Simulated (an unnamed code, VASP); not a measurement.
# One calculation of RuPt7Se16, two programs

Contents of INCAR:

```
PREC     = Accurate       # precision mode
ENCUT    = 520            # plane-wave cutoff, eV
EDIFF    = 1E-7           # SCF threshold, eV
ISMEAR   = 0              # smearing method
SIGMA    = 0.05           # smearing width, eV
LREAL    = Auto         
LASPH    = True           # aspherical terms in the spheres
NELM     = 150            # most SCF steps
ALGO     = Normal         # electronic algorithm
ISIF     = 2              # what is computed and relaxed
LWAVE    = False          # write WAVECAR
LCHARG   = False          # write CHGCAR
ISPIN    = 2              # spin polarisation
MAGMOM   = 4 0 0 0 0 0 0 0 0 0 0 0 0 0 0 0 0 0 0 0 0 0 0 0 # initial moments
LORBIT   = 11             # projections on sites
LMAXMIX  = 4              # l up to which the mixer works
LDAU     = True           # DFT+U
LDAUTYPE = 2            
LDAUL    = 2 -1 -1        # shell
LDAUU    = 2 0 0          # U, eV
LDAUJ    = 0 0 0        
LDAUPRINT= 1            
GGA      = PS             # functional
NBANDS   = 112            # bands
LUSENCCL = False
```

KPOINTS

```
Automatic mesh
0
Gamma
  3 3 2
```

The input POSCAR:

```
RuPt7Se16
1.0
    7.4480000000      0.0000000000      0.0000000000
   -3.7240000000      6.4501572000      0.0000000000
    0.0000000000      0.0000000000     10.1240000000
Ru Pt Se
1 7 16
Direct
    0.0000000000      1.0000000000      0.0000000000
    0.0000000000      1.0000000000      0.5000000000
    0.0000000000      0.5000000000      0.0000000000
    0.0000000000      0.5000000000      0.5000000000
    0.5000000000      1.0000000000      0.0000000000
    0.5000000000      1.0000000000      0.5000000000
    0.5000000000      0.5000000000      0.0000000000
    0.5000000000      0.5000000000      0.5000000000
    0.1637911302      0.3275822605      0.1272082310
    0.1665432398      0.3330864797      0.6284345512
    0.1637911302      0.8362088698      0.1272082310
    0.1665432398      0.8334567602      0.6284345512
    0.6666666667      0.3333333333      0.1250914881
    0.6666666667      0.3333333333      0.6286561825
    0.6724177395      0.8362088698      0.1272082310
    0.6669135203      0.8334567602      0.6284345512
    0.3330864797      0.1665432398      0.3715654488
    0.3275822605      0.1637911302      0.8727917690
    0.3333333333      0.6666666667      0.3713438175
    0.3333333333      0.6666666667      0.8749085119
    0.8334567602      0.1665432398      0.3715654488
    0.8362088698      0.1637911302      0.8727917690
    0.8334567602      0.6669135203      0.3715654488
    0.8362088698      0.6724177395      0.8727917690
```

Input for the unnamed code:

```yaml
crystal:
  lattice:
    - [7.448, 0.0, 0.0]
    - [-3.724, 6.4501572, 0.0]
    - [0.0, 0.0, 10.124]
  atoms:
    - { symbol: Ru, position: [0.0, 1.0, 0.0], spin: 4.0 }
    - { symbol: Pt, position: [0.0, 1.0, 0.5] }
    - { symbol: Pt, position: [0.0, 0.5, 0.0] }
    - { symbol: Pt, position: [0.0, 0.5, 0.5] }
    - { symbol: Pt, position: [0.5, 1.0, 0.0] }
    - { symbol: Pt, position: [0.5, 1.0, 0.5] }
    - { symbol: Pt, position: [0.5, 0.5, 0.0] }
    - { symbol: Pt, position: [0.5, 0.5, 0.5] }
    - { symbol: Se, position: [0.1637911302, 0.3275822605, 0.127208231] }
    - { symbol: Se, position: [0.1665432398, 0.3330864797, 0.6284345512] }
    - { symbol: Se, position: [0.1637911302, 0.8362088698, 0.127208231] }
    - { symbol: Se, position: [0.1665432398, 0.8334567602, 0.6284345512] }
    - { symbol: Se, position: [0.6666666667, 0.3333333333, 0.1250914881] }
    - { symbol: Se, position: [0.6666666667, 0.3333333333, 0.6286561825] }
    - { symbol: Se, position: [0.6724177395, 0.8362088698, 0.127208231] }
    - { symbol: Se, position: [0.6669135203, 0.8334567602, 0.6284345512] }
    - { symbol: Se, position: [0.3330864797, 0.1665432398, 0.3715654488] }
    - { symbol: Se, position: [0.3275822605, 0.1637911302, 0.872791769] }
    - { symbol: Se, position: [0.3333333333, 0.6666666667, 0.3713438175] }
    - { symbol: Se, position: [0.3333333333, 0.6666666667, 0.8749085119] }
    - { symbol: Se, position: [0.8334567602, 0.1665432398, 0.3715654488] }
    - { symbol: Se, position: [0.8362088698, 0.1637911302, 0.872791769] }
    - { symbol: Se, position: [0.8334567602, 0.6669135203, 0.3715654488] }
    - { symbol: Se, position: [0.8362088698, 0.6724177395, 0.872791769] }
basis:
  ecutwfc: 420
  ecutrho_ratio: 4
kpoints:
  mp_grid: { grid: [3, 3, 2] }
hamiltonian:
  xc: pbesol
  hubbard: { sites: [{ site: 0, l: d, u_eff: 2.0 }] }
scf:
  occupations: { method: gaussian, width: 0.05 }
output:
  forces: true
  stress: true
  eigenvalues: true
  populations: true
  hubbard: { sites: [{ site: 0, l: d }] }
  write_density: true
  write_potential: true
  elf: true
  volumetric_format: npy
magnetization:
  spin_polarized: true
```

Alike in both runs: task single point; functional PBEsol; k mesh 3 × 3 × 2; occupations gaussian, width 0.05 eV; collinear spin; Hubbard terms Ru d U = 2.0 eV.

|  | VASP | unnamed code |
| --- | --- | --- |
| version | VASP 6.6.1 | unnamed code |
| potentials or method | VASP PAW PBE potentials, release 64 (Ru_pv, Pt, Se) | scalar-relativistic, plane waves, PAW |
| plane-wave cutoff (eV) | 520 | 420 |
| valence electrons in the cell | 180 | 398 |

VASP gave:

| Property | Result |
| --- | --- |
| gap on the k mesh at the Fermi level (eV) | none |
| pressure (GPa) | -0.8 |
| traceless stress, the component that is largest in VASP (GPa) | -0.98 |
| rms of the force components (eV/Å) | 0.009 |
| net moment per atom (μB) | 0.00 |

Question: Which values does the unnamed code return?

Answer: gap on the k mesh at the Fermi level (eV): none; pressure (GPa): -1.0; traceless stress, the component that is largest in VASP (GPa): -1.01; rms of the force components (eV/Å): 0.001; net moment per atom (μB): 0.00.

VASP's potentials were made for PBE, not for PBEsol. The programs project onto different local orbitals, so the same U acts differently, and such runs can settle in different states. Atom by atom the forces differ by 0.009 eV/Å (rms over components). A gap of «none» marks a metal or a gap that the smearing closes. VASP's potentials hold 180 valence electrons a cell and the unnamed code's 398, so a difference there can come from the potentials and not from the codes. The unnamed code's warnings: filled band counts differ across k points, seeded moment not kept.

Spin-orbit coupling is off throughout.

How long it took:

- unnamed code: 30 s of wall time on 8 threads of an AMD EPYC 9R45 (Zen 5), started by `dft run input.yaml --threads 8 --pin off --max-ram 16384MiB --backend cpu --events-out ev --progress --plain --runs-dir out`.

Each time is that of a single run on a shared host, so it is rough. A run may also have computed things that aren't shown. The unnamed code was a development build. These times show the scale of the cost.
